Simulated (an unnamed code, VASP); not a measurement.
**BTe in VASP and in the unnamed code**

```
B Te
1.0
     2.25316   -5.29911    0.00000
     2.25316    5.29911    0.00000
     0.00000    0.00000    3.83873
B Te
2 2
Direct
  0.64000 0.36000 0.25000
  0.36000 0.64000 0.75000
  0.93000 0.07000 0.25000
  0.07000 0.93000 0.75000
```

Alike in both runs: task relaxation of cell and atoms; functional PBE; k mesh 4 × 4 × 4; occupations gaussian, width 0.1 eV; no spin polarisation.

```csv
,VASP,unnamed code
version,VASP 6.6.1,unnamed code
potentials or method,"VASP PAW PBE potentials, release 64 (B, Te), cutoff 600 eV","scalar-relativistic, plane waves, PAW"
valence electrons in the cell,18,38
```

VASP gave:

```
gap on the k mesh at the Fermi level, each at its own relaxed structure (eV) : none
relaxed volume (Å³/atom)                                                     : 19.13
relaxed cell length with the largest relative difference (Å)                 : 3.518
```

Which values does the unnamed code return?

gap on the k mesh at the Fermi level, each at its own relaxed structure (eV): none; relaxed volume (Å³/atom): 18.94; relaxed cell length with the largest relative difference (Å): 3.471.

A gap of «none» marks a metal or a gap that the smearing closes. VASP's potentials hold 18 valence electrons a cell and the unnamed code's 38, so a difference there can come from the potentials and not from the codes.

The k mesh is coarse, so the values compare programs but aren't converged. Spin-orbit coupling is off throughout. Noted on VASP's run: the volume moved by over 15 %.

Time and hardware:

|  | VASP | unnamed code |
| --- | --- | --- |
| wall time | not given | 30 s |
| run on | 1 core | 1 thread |
| processor | AMD EPYC 7R43 (Zen 3) | Intel Xeon 6975P-C (Granite Rapids) |
| launch command | `mpirun -np 1 vasp_std > vasp.out` | `dft run input.yaml --threads 1 --pin off --max-ram 2560MiB --backend cpu --events-out ev --progress --plain --runs-dir out` |

Each run was timed once on a shared host, so it is rough. The unnamed code's time covers its whole relaxation, of 12 steps. The unnamed code was a development build. These times show the scale of the cost.
